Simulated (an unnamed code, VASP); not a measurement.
## One calculation of KAs2, two programs

INCAR

```
SYSTEM = KAs2
PREC = Accurate
ENCUT = 600
EDIFF = 1E-7
ISMEAR = 0
SIGMA = 0.1
LREAL = .FALSE.
LASPH = .TRUE.
NELM = 100
ALGO = Normal
ISIF = 3
LWAVE = .FALSE.
LCHARG = .FALSE.
GGA = PE
IBRION = 2
NSW = 100
EDIFFG = -0.01
```

File KPOINTS:

```
regular mesh
0
G
  12 12 8
  0 0 0
```

POSCAR

```
KAs2
1.0
    3.8428675878      0.0000000000      0.0000000000
    0.0000000000      3.8428675878      0.0000000000
    0.0000000000      0.0000000000      5.7039446961
K As
1 2
Direct
    0.0000000000      0.0000000000      0.5000000000
    0.0000000000      0.5000000000      0.0000000000
    0.5000000000      0.0000000000      0.0000000000
```

Input for the unnamed code:

```yaml
crystal:
  lattice:
    - [3.8428675878, 0.0, 0.0]
    - [0.0, 3.8428675878, 0.0]
    - [0.0, 0.0, 5.7039446961]
  atoms:
    - { symbol: K, position: [0.0, 0.0, 0.5] }
    - { symbol: As, position: [0.0, 0.5, 0.0] }
    - { symbol: As, position: [0.5, 0.0, 0.0] }
basis:
  ecutwfc: 420
kpoints:
  mp_grid: { grid: [12, 12, 8] }
hamiltonian:
  xc: pbe
scf:
  occupations: { method: gaussian, width: 0.1 }
output:
  forces: true
  stress: true
  eigenvalues: true
  write_density: true
  write_potential: true
  elf: true
  volumetric_format: npy
relax:
  adjacent_minimum: "off"
  f_tol: 0.01
  max_steps: 80
  cell: { stress_tol: 0.05 }
```

Alike in both runs: task relaxation of cell and atoms; functional PBE; k mesh 12 × 12 × 8; occupations gaussian, width 0.1 eV; no spin polarisation.

```csv
,VASP,unnamed code
version,VASP 6.6.1,unnamed code
potentials or method,"VASP PAW PBE potentials, release 64 (K_sv, As)","scalar-relativistic, plane waves, PAW"
plane-wave cutoff (eV),600,420
valence electrons in the cell,19,39
```

|  | VASP | unnamed code | unnamed code less VASP |
| --- | --- | --- | --- |
| gap on the k mesh at the Fermi level, each at its own relaxed structure (eV) | none | none | - |
| relaxed volume (Å³/atom) | 28.11 | 28.06 | -0.043 |
| relaxed length of the cell vector where the two differ most in proportion (Å) | 5.730 | 5.726 | -0.0038 |

A gap of «none» marks a metal or a gap that the smearing closes. VASP's potentials hold 19 valence electrons a cell and the unnamed code's 39, so a difference there can come from the potentials and not from the codes.

How long it took:

|  | unnamed code | VASP |
| --- | --- | --- |
| wall time | 59 s | not given |
| run on | 1 thread | 1 core |
| processor | Arm Neoverse V2 | Intel Xeon 6975P-C (Granite Rapids) |
| launch command | `dft run input.yaml --threads 1 --pin off --max-ram 2048MiB --backend cpu --events-out ev --progress --plain --runs-dir out` | `mpirun -np 1 vasp_std > vasp.out` |

Each run was timed once on a shared host, so it is rough. The unnamed code's time covers its whole relaxation, of 4 steps. The unnamed code was a development build. These times show the scale of the cost.
